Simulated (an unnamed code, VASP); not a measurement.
**Two plane-wave programs on Rb**

The input INCAR:

```
SYSTEM = Rb
PREC     = Accurate       ! precision mode
ENCUT    = 520            ! plane-wave cutoff, eV
EDIFF    = 1E-7           ! SCF threshold, eV
ISMEAR   = -1             ! smearing method
SIGMA    = 0.08           ! smearing width, eV
LREAL    = .False.        ! projectors in reciprocal space
LASPH    = .True.         ! aspherical terms in the spheres
NELM     = 80             ! most SCF steps
ALGO     = Normal         ! electronic algorithm
ISIF     = 2              ! what is computed and relaxed
LWAVE    = .False.        ! write WAVECAR
LCHARG   = .True.         ! write CHGCAR
GGA      = PE             ! functional
LELF     = .True.         ! ELF
LVHAR    = .True.       
NBANDS   = 16             ! bands
```

The input KPOINTS:

```
regular mesh
0
Gamma
  7 7 7
  0 0 0
```

The input POSCAR:

```
Rb
1.0
    0.0000000000      4.7301967307      4.7301967307
    4.7301967307      0.0000000000      4.7301967307
    4.7301967307      4.7301967307      0.0000000000
Rb
2
Direct
   -0.1250000000     -0.1250000000     -0.1250000000
    0.1250000000      0.1250000000      0.1250000000
```

Input for the unnamed code:

```yaml
crystal:
  lattice:
    - [0.0, 4.7301967307, 4.7301967307]
    - [4.7301967307, 0.0, 4.7301967307]
    - [4.7301967307, 4.7301967307, 0.0]
  atoms:
    - { symbol: Rb, position: [-0.125, -0.125, -0.125] }
    - { symbol: Rb, position: [0.125, 0.125, 0.125] }
kpoints:
  mp_grid: { grid: [7, 7, 7] }
scf:
  occupations: { method: fermi_dirac, width: 0.08 }
hamiltonian:
  xc: pbe
  pseudopotentials: { kind: paw }
output:
  forces: true
  stress: true
  eigenvalues: true
  populations: true
  write_density: true
  write_potential: true
  elf: true
  volumetric_format: npy
```

Change from the starting cell: volume scaled by 0.75, PAW files.

Alike in both runs: task single point; functional PBE; k mesh 7 × 7 × 7; occupations fermi-dirac, width 0.08 eV; no spin polarisation.

```csv
,VASP,unnamed code
version,VASP 6.6.1,unnamed code
potentials or method,"VASP PAW PBE potentials, release 64 (Rb_sv)","PAW with the unnamed code's default frozen-core files, scalar-relativistic"
plane-wave cutoff (eV),520,420
valence electrons in the cell,18,18
```

```csv
,VASP,unnamed code,unnamed code less VASP
pressure (GPa),0.4,0.4,0.00
```

With one functional, cell and mesh, what is left measures potentials, basis and numerics.

Cost of the runs:

|  | unnamed code | VASP |
| --- | --- | --- |
| wall time | 3.6 s | not given |
| run on | 1 thread | 1 core |
| processor | Arm Neoverse V1 | Intel Xeon 6975P-C (Granite Rapids) |
| launch command | `dft run input.yaml --threads 1 --pin off --max-ram 2048MiB --backend cpu --events-out ev --progress --plain --runs-dir out` | `mpirun -np 1 vasp_std > vasp.out` |

Each run was timed once on a shared host, so it is rough. A time includes anything else that the run computed. The unnamed code was a development build.
